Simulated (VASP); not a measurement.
# LiNbO3 (R3c) in VASP: a series of runs, part 2 of 2

VASP 6.6.1. Earlier steps stand in the parts before.

**3. Relaxation of cell and atoms, PBEsol**

This run uses another cell than the first one, of 10.97 Å³/atom.

Input file INCAR:

```
PREC = Accurate
ENCUT = 600
EDIFF = 1E-7
ISMEAR = -1
SIGMA = 0.1
LREAL = F
LASPH = T
NELM = 100
ALGO = Normal
ISIF = 3
LWAVE = F
LCHARG = F
GGA = PS
IBRION = 2
NSW = 60
EDIFFG = -0.03
```

Input file KPOINTS:

```
Automatic mesh
0
Gamma
  4 4 4
```

Input file POSCAR:

```
LiNbO3
1.0
    5.2487720000      0.0000000000      0.0000000000
   -2.6243860000      4.5455770000      0.0000000000
   -2.6243860000      1.5151920000      4.5999480000
Li Nb O
2 2 6
Direct
    0.2850000000      0.7150000000      0.8550000000
    0.7850000000      0.2150000000      0.3550000000
    0.0090000000      0.9910000000      0.0270000000
    0.5090000000      0.4910000000      0.5270000000
    0.1397000000      0.2466000000      0.2499000000
    0.7534000000      0.6432000000      0.2499000000
    0.3568000000      0.8603000000      0.2499000000
    0.2534000000      0.3603000000      0.7499000000
    0.8568000000      0.7466000000      0.7499000000
    0.6397000000      0.1432000000      0.7499000000
```

Potentials or basis: VASP PAW PBE potentials, release 64 (Li_sv, Nb_sv, O).

On the command line:

```sh
cat potpaw_PBE.64/Li_sv/POTCAR potpaw_PBE.64/Nb_sv/POTCAR potpaw_PBE.64/O/POTCAR > POTCAR
mpirun -np 1 vasp_std > vasp.out
```

OUTCAR:

```text
PREC = Accurate
   ENCUT = 600
   EDIFF = 1E-7
   ISMEAR = -1
   LREAL = F
   LASPH = T
   NELM = 100
   ISIF = 3
   GGA = PS
   IBRION = 2
   NSW = 60
   EDIFFG = -0.03

 ion  position               nearest neighbor table
   1  0.285  0.715  0.855-   9 2.11   8 2.11  10 2.11
   2  0.785  0.215  0.355-   5 2.11   7 2.11   6 2.11
   3  0.009  0.991  0.027-   7 1.90   6 1.90   5 1.90  10 2.07   8 2.07   9 2.07
   4  0.509  0.491  0.527-   8 1.90  10 1.90   9 1.90   6 2.07   7 2.07   5 2.07
   5  0.140  0.247  0.250-   3 1.90   4 2.07   2 2.11
   6  0.753  0.643  0.250-   3 1.90   4 2.07   2 2.11
   7  0.357  0.860  0.250-   3 1.90   4 2.07   2 2.11
   8  0.253  0.360  0.750-   4 1.90   3 2.07   1 2.11
   9  0.857  0.747  0.750-   4 1.90   3 2.07   1 2.11
  10  0.640  0.143  0.750-   4 1.90   3 2.07   1 2.11

  LATTYP: Found a trigonal (rhomboedric) cell.
 ALAT       =     5.5084258052
 COS(alpha) =     0.5460253456

  Lattice vectors:

 A1 = (  -0.0000000000,  -3.0303850000,   4.5999480000)
 A2 = (   2.6243860000,   1.5151920000,   4.5999480000)
 A3 = (  -2.6243860000,   1.5151920000,   4.5999480000)

Analysis of symmetry for initial positions (statically):
[... 183 lines left out ...]

  FORCE on cell =-STRESS in cart. coord.  units (eV):
  Direction    XX          YY          ZZ          XY          YZ          ZX
  --------------------------------------------------------------------------------------
  -------------------------------------------------------------------------------------
  Total       -1.5360851     -1.5360899     -1.2363189      0.0000000      0.0000001     -0.0000000
  in kB      -22.4246775    -22.4247477    -18.0485132      0.0000000      0.0000013     -0.0000000
  external PRESSURE =     -20.9659795 kB  Pullay stress =       0.0000000 kB
[... 113 lines left out ...]
  FREE ENERGIE OF THE ION-ELECTRON SYSTEM (eV)
  ---------------------------------------------------
  free  energy   TOTEN  =       -83.3504144887 eV

  energy  without entropy=      -83.3504141025  energy(sigma->0) =      -83.35041430

[... ionic steps 4 to 14 ...]

--------------------------------------- Ionic step       15  -------------------------------------------

 number of electron      68.0000000 magnetization

------------------------ aborting loop because EDIFF is reached ----------------------------------------
[... 83 lines left out ...]
--------------------------------------- Ionic step       17  -------------------------------------------

 number of electron      68.0000000 magnetization

 Free energy of the ion-electron system (eV)
  ---------------------------------------------------
  ext. energy  EPLUGINS =         0.00000000
  ---------------------------------------------------
  free energy    TOTEN  =       -83.47650934 eV

  energy without entropy =      -83.47650926  energy(sigma->0) =      -83.47650930

 E-fermi :   5.3282     XC(G=0): -11.1263

 val. band max:        3.5542170335   @ k =   0.0000   0.0000   0.0000
 cond. band min:       7.0593613805   @ k =   0.0000   0.0000   0.0000
 fundamental gap:      3.5051443470
 Fermi energy:         5.3282088119

 k-point     1 :       0.0000    0.0000    0.0000
  band No.  band energies     occupation
      1     -50.4709      2.00000
      2     -50.4542      2.00000
      3     -38.2246      2.00000
      4     -38.2214      2.00000
      5     -26.8289      2.00000
      6     -26.8288      2.00000
[... 585 lines left out ...]
  FREE ENERGIE OF THE ION-ELECTRON SYSTEM (eV)
  ---------------------------------------------------
  free  energy   TOTEN  =       -83.4765093401 eV

  energy  without entropy=      -83.4765092643  energy(sigma->0) =      -83.47650930

 reached required accuracy - stopping structural energy minimisation
```

CONTCAR:

```text
LiNbO3
   1.00000000000000
     5.1267721310689245    0.0000000000000000   -0.0000000000000000
    -2.5633860655344622    4.4399215169254038    0.0000000000881221
    -2.5633860655344622    1.4799735134168372    4.6016998034150784
  Li              Nb              O
     2     2     6
Direct
     0.2962836365019418    0.7037163634867278    0.8888509095171632
     0.7962836365019418    0.2037163634867279    0.3888509095171631
     0.0134553517942427    0.9865446481915958    0.0403660553968895
     0.5134553517942426    0.4865446481915959    0.5403660553968895
     0.1242085420578438    0.2662649302402564    0.2341610116853787
     0.7337350699701386    0.6237825997749307    0.2341610116990409
     0.3762173996758264    0.8757914583064955    0.2341610117015158
     0.2337350703321847    0.3757914583064954    0.7341610117015158
     0.8762173998677913    0.7662649302402564    0.7341610116853788
     0.6242085415038329    0.1237825997749309    0.7341610116990408

  0.00000000E+00  0.00000000E+00  0.00000000E+00
  0.00000000E+00  0.00000000E+00  0.00000000E+00
  0.00000000E+00  0.00000000E+00  0.00000000E+00
  0.00000000E+00  0.00000000E+00  0.00000000E+00
  0.00000000E+00  0.00000000E+00  0.00000000E+00
  0.00000000E+00  0.00000000E+00  0.00000000E+00
  0.00000000E+00  0.00000000E+00  0.00000000E+00
  0.00000000E+00  0.00000000E+00  0.00000000E+00
  0.00000000E+00  0.00000000E+00  0.00000000E+00
  0.00000000E+00  0.00000000E+00  0.00000000E+00
```

It took 24 min on 1 thread of Oxide Virtual Turin-like, shared host; peak memory 0.28 GiB.

What came out:

- Free energy: -83.4765 eV
- Relaxed volume: 10.47 Å³/atom
- Relaxed cell: a = 5.127 Å, b = 5.127 Å, c = 5.471 Å, α = 62.06°, β = 117.94°, γ = 120.00°
- Space group after relaxing (to 0.1 Å): R3c (No. 161)
- Energy gained by relaxing: 27.3 meV/atom
- Ionic steps: 17
- Pressure after relaxing: 0.0 GPa
- Largest force after relaxing: 0.018 eV/Å
- Band gap on the k mesh: 3.51 eV

Forces on the atoms (eV/Å):
```
Li   0.000  0.000 -0.004
Li   0.000  0.000 -0.004
Nb   0.000  0.000  0.016
Nb   0.000  0.000  0.016
O    0.013 -0.012 -0.004
O    0.004  0.017 -0.004
O   -0.017 -0.005 -0.004
O    0.017 -0.005 -0.004
O   -0.013 -0.012 -0.004
O   -0.004  0.017 -0.004
```

The path:
```tsv
step	energy change (eV)	largest force (eV/Å)	pressure (GPa)	volume (Å³)
1	0.0000	0.6252	-2.10	109.75
2	-0.1146	0.4151	0.44	107.48
3	-0.1471	0.3626	2.98	105.36
4	-0.1791	0.4310	-2.88	106.98
5	-0.1857	0.3403	-1.22	106.50
6	-0.2255	0.1969	-0.40	105.98
7	-0.2307	0.2356	0.15	105.73
8	-0.2416	0.1855	-0.57	105.76
9	-0.2492	0.1490	-1.88	105.81
10	-0.2539	0.1389	-1.36	105.47
11	-0.2596	0.1097	0.14	104.49
12	-0.2610	0.1040	0.13	104.46
13	-0.2645	0.0881	0.11	104.36
14	-0.2672	0.1168	0.12	104.17
15	-0.2696	0.0817	0.37	104.18
16	-0.2716	0.0217	0.87	104.20
17	-0.2732	0.0183	-0.05	104.75
```

Final structure:
```yaml
crystal:
  lattice:
    - [5.12677, 0.00000, 0.00000]
    - [-2.56339, 4.43992, 0.00000]
    - [-2.56339, 1.47997, 4.60170]
  atoms:
    - { symbol: Li, position: [0.29628, 0.70372, 0.88885] }
    - { symbol: Li, position: [0.79628, 0.20372, 0.38885] }
    - { symbol: Nb, position: [0.01346, 0.98654, 0.04037] }
    - { symbol: Nb, position: [0.51346, 0.48654, 0.54037] }
    - { symbol: O, position: [0.12421, 0.26626, 0.23416] }
    - { symbol: O, position: [0.73374, 0.62378, 0.23416] }
    - { symbol: O, position: [0.37622, 0.87579, 0.23416] }
    - { symbol: O, position: [0.23374, 0.37579, 0.73416] }
    - { symbol: O, position: [0.87622, 0.76626, 0.73416] }
    - { symbol: O, position: [0.62421, 0.12378, 0.73416] }
```

Levels at points of the mesh, in eV from the valence-band top:
| k point | band 30 | band 31 | band 32 | band 33 | band 34 | band 35 | band 36 | band 37 | band 38 | band 39 |
| --- | --- | --- | --- | --- | --- | --- | --- | --- | --- | --- |
| (0.00, 0.00, 0.00) | -0.65 | -0.64 | -0.49 | 0.00 | 0.00 | 3.51 | 3.51 | 3.95 | 5.15 | 5.15 |
| (0.50, 0.00, 0.00) | -0.43 | -0.28 | -0.28 | -0.20 | -0.20 | 3.89 | 3.89 | 4.71 | 4.71 | 4.93 |
| (0.50, 0.50, 0.00) | -0.95 | -0.68 | -0.66 | -0.45 | -0.19 | 3.59 | 4.10 | 4.60 | 4.62 | 5.28 |
| (0.00, 0.00, 0.50) | -0.63 | -0.30 | -0.30 | -0.30 | -0.30 | 4.63 | 4.63 | 4.85 | 4.85 | 4.85 |

Caveat: the cutoff is under 1.25 times the usual one of these potentials, so pressure, stress and relaxed cells hold a basis-set (Pulay) error; the PAW data sets were made with another functional, which shifts forces and pressure a little. As with any semilocal functional, this PBEsol gap is likely too small.
